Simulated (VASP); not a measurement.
ZnSe, 16 atoms in the cell. The typed cell holds 16 atoms: a = 8.136 Å, b = 8.136 Å, c = 8.136 Å, α = 60.00°, β = 60.00°, γ = 60.00°. 

* Program: VASP 6.6.1
* Task: single point
* Functional: PBE
* Potentials or basis: VASP PAW PBE potentials, release 64 (Zn, Se)
* Cutoff: 520 eV
* k mesh: 2 × 2 × 2
* Occupations: fermi-dirac, width 0.02 eV
* Spin: no spin polarisation
* Dipole correction: no
* Further INCAR settings: LREAL = Auto; ALGO = Normal; EDIFF = 1e-06; NBANDS = 86

Potentials or basis: VASP PAW PBE potentials, release 64 (Zn, Se).

The run is started by

```sh
$ cat potpaw_PBE.64/Zn/POTCAR potpaw_PBE.64/Se/POTCAR > POTCAR
$ mpirun -np 1 vasp_std > vasp.out
```

Hardware: 1 thread of Intel(R) Xeon(R) Platinum 8375C CPU @ 2.90GHz (Ice Lake), on a shared host.

**Question.** Estimate the wall time of this run.

**Answer.** Wall time 11 min on 1 thread of Intel(R) Xeon(R) Platinum 8375C CPU @ 2.90GHz (Ice Lake), on a shared host, peak memory 0.63 GiB. Counts: scf iterations 16, k points 8.
